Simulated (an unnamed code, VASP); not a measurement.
**One calculation of Mg2NCl, two programs**

```xyz
4
Lattice="3.2609 0.0000 0.0000 -1.6304 2.8240 0.0000 0.0000 0.0000 6.2871" Properties=species:S:1:pos:R:3 pbc="T T T"
Mg    0.0000    1.8827    2.1054
Mg    1.6304    0.9413    4.1818
N     0.0000    0.0000    3.1436
Cl    0.0000    0.0000    0.0000
```

Alike in both runs: functional PBEsol; k mesh 6 × 6 × 4; occupations gaussian, width 0.1 eV; no spin polarisation.

The unnamed code relaxed the structure, and its values are those at the end. VASP's run is a single point on that final structure, the one shown.

|  | VASP | unnamed code |
| --- | --- | --- |
| version | VASP 6.6.1 | unnamed code |
| potentials or method | VASP PAW PBE potentials, release 64 (Mg, N, Cl) | scalar-relativistic, plane waves, PAW |
| plane-wave cutoff (eV) | 520 | 420 |
| valence electrons in the cell | 16 | 32 |

The unnamed code gave:

```
gap on the k mesh at the Fermi level (eV) : 1.65
least direct gap on the mesh (eV)         : 1.65
pressure (GPa)                            : 0.0
rms of the force components (eV/Å)        : 0.000
```

Question: What did VASP give for the same quantities?

Answer: gap on the k mesh at the Fermi level (eV): 1.61; least direct gap on the mesh (eV): 1.61; pressure (GPa): -0.2; rms of the force components (eV/Å): 0.020.

VASP's potentials were made for PBE, not for PBEsol. VASP's potentials hold 16 valence electrons a cell and the unnamed code's 32, so a difference there can come from the potentials and not from the codes.

Time and hardware:

|  | unnamed code | VASP |
| --- | --- | --- |
| wall time | 18 s | not given |
| run on | 1 thread | 1 core |
| processor | Arm Neoverse V1 | virtual AMD Turin |
| launch command | `dft run input.yaml --threads 1 --pin off --max-ram 2560MiB --backend cpu --events-out ev --progress --plain --runs-dir out` | `mpirun -np 1 vasp_std > vasp.out` |

Each time is that of a single run on a host shared with other jobs, which can slow it. The unnamed code's time covers its whole relaxation, of 10 steps. The unnamed code was a development build.
